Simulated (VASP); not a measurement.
Here is a VASP 6.6.1 calculation.

The input INCAR:

```
SYSTEM = SiO2
PREC     = Accurate       ! precision mode
ENCUT    = 520            ! plane-wave cutoff, eV
EDIFF    = 1E-8           ! SCF threshold, eV
ISMEAR   = 0              ! smearing method
SIGMA    = 0.01           ! smearing width, eV
LREAL    = .False.        ! projectors in reciprocal space
LASPH    = .True.         ! aspherical terms in the spheres
NELM     = 80             ! most SCF steps
ALGO     = Normal         ! electronic algorithm
ISIF     = 2              ! what is computed and relaxed
LWAVE    = .False.        ! write WAVECAR
LCHARG   = .False.        ! write CHGCAR
METAGGA  = R2SCAN         ! meta-GGA
LMIXTAU  = .True.       
LCALCEPS = .True.
```

KPOINTS

```
regular mesh
0
Gamma
  6 6 8
  0 0 0
```

File POSCAR:

```
SiO2
1.0
    4.0596331347      0.0000000000      0.0000000000
    0.0000000000      4.0596331347      0.0000000000
    0.0000000000      0.0000000000      2.5887746942
Si O
2 4
Direct
    0.0000000000      0.0000000000      0.0000000000
    0.5000000000      0.5000000000      0.5000000000
    0.3032819262      0.3032819262      0.0000000000
    0.1967180738      0.8032819262      0.5000000000
    0.8032819262      0.1967180738      0.5000000000
    0.6967180738      0.6967180738      0.0000000000
```

Potentials or basis: VASP PAW PBE potentials, release 64 (Si, O).

Launch:

```bash
$ cat potpaw_PBE.64/Si/POTCAR potpaw_PBE.64/O/POTCAR > POTCAR
$ mpirun -np 1 vasp_std > vasp.out
```

**Question.** What does it give for the electronic dielectric tensor (diagonal)?

**Answer.** 3.09, 3.09, 3.24.

**Question.** Estimate the Born charges (mean of the diagonal).

**Answer.** Si +3.83; O -1.91 e.

**Question.** What does it give for the band gap on the k mesh?

**Answer.** 8.03 eV.

Dipole moments of the cell (e·Å, modulo the quantum): ionic -8.119, -8.119, -20.710; electronic 0.000, 0.000, 0.005

Caveat: the cell differs from its parent crystal (strain -3.0%); the structure was generated, so it needn't be the stable form of SiO2. A k mesh can miss the band edges.

Cost: the VASP run behind this (6 atoms in its input) took 48 min of wall time on one MPI rank of virtual AMD Turin. The host was shared with other jobs.
